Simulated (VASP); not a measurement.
Input of a VASP 6.6.1 run:

Contents of INCAR:

```
PREC     = Accurate       # precision mode
ENCUT    = 400            # plane-wave cutoff, eV
EDIFF    = 1E-6           # SCF threshold, eV
ISMEAR   = 0              # smearing method
SIGMA    = 0.1            # smearing width, eV
LREAL    = False          # projectors in reciprocal space
LASPH    = True           # aspherical terms in the spheres
NELM     = 120            # most SCF steps
ALGO     = Normal         # electronic algorithm
ISIF     = 2              # what is computed and relaxed
LWAVE    = False          # write WAVECAR
LCHARG   = False          # write CHGCAR
LDIPOL   = True         
IDIPOL   = 3            
DIPOL    = 0.5 0.5 0.500
GGA      = PE             # functional
IVDW     = 12             # dispersion correction
NBANDS   = 20             # bands
GGA_COMPAT= False        
NELMDL   = -8
```

KPOINTS

```
regular mesh
0
Gamma
  15 15 1
```

The input POSCAR:

```
PbSeS
1.0
    3.7777289078      0.0000000000      0.0000000000
   -1.8888644539      3.2716092028      0.0000000000
    0.0000000000      0.0000000000     32.0000000000
Pb S Se
1 1 1
Direct
    0.0000000000      0.0000000000      0.5027861463
    0.3333333333      0.6666666667      0.5539070317
    0.3333333333      0.6666666667      0.4433068220
```

Potentials or basis: VASP PAW PBE potentials, release 64 (Pb_d, S, Se).

Command:

```sh
$ cat potpaw_PBE.64/Pb_d/POTCAR potpaw_PBE.64/S/POTCAR potpaw_PBE.64/Se/POTCAR > POTCAR
$ mpirun -np 1 vasp_std > vasp.out
```

Question: Estimate the largest force.

Answer: 0.033 eV/Å.

Question: Predict the band gap on the k mesh.

Answer: Zero (bands 13 and 14 overlap by 0.46 eV).

Forces in eV/Å, atoms in the order of the input:
```
Pb   0.000  0.000  0.033
S    0.000  0.000 -0.005
Se   0.000  0.000 -0.028
```

Caveat: spin-orbit coupling is left out, which moves the levels of the heavy elements.

Timing: the PBE+D3(BJ) single point behind this (3 atoms in its input) took 7.1 min of wall time on one MPI rank of Intel Xeon 8481C. The host was shared with other jobs.
